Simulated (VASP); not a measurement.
Runs of VASP 6.6.1 on Al3GaN4. The structure is that of space group P4/mmm (No. 123), or close to it. The cells are those of the table. 

```tsv
task	spin	cell	k mesh	cutoff (eV)	smearing	gap on the mesh (eV)	pressure (GPa)	largest force (eV/Å)
single point	off	a = 3.352, b = 3.352, c = 9.482 Å, 8 atoms	6 × 6 × 2	520	gaussian 0.1 eV	none	-40.4	0.43
relaxation of cell and atoms	off	relaxed from a = 3.352, b = 3.352, c = 9.482 Å, 8 atoms	6 × 6 × 2	600	gaussian 0.1 eV	(a)	-0.2	0.03
single point	collinear, ferromagnetic start	a = 3.352, b = 3.352, c = 9.482 Å, 8 atoms	6 × 6 × 2	520	gaussian 0.1 eV	none	-40.4	0.43
single point	off	a = 2.914, b = 2.914, c = 8.261 Å, 8 atoms	10 × 10 × 4	520	gaussian 0.02 eV	2.32	0.1	0.03
single point	off	a = 2.915, b = 2.915, c = 8.259 Å, 8 atoms	6 × 6 × 2	520	gaussian 0.1 eV	2.32	0.0	0.02
```

Alike in all rows: level PBE; potentials or basis VASP PAW PBE potentials, release 64 (Al, Ga_d, N).

Task: Fill in the values left out.

Result: (a) 2.31.

A k mesh can miss the band edges, and the runs leave out spin-orbit coupling on Ga.

A gap of «none» marks levels without a gap at the run's occupations.

Wall-clock times with 8 atoms in the input: PBE single point (4 runs), 23 s to 1.9 min each; PBE cell relaxation, 4.9 min. They ran on one MPI rank of Intel Xeon Platinum 8559C (Emerald Rapids). Launch command: `mpirun -np 1 vasp_std > vasp.out`. This isn't a like-for-like benchmark. The hosts were shared with other jobs.
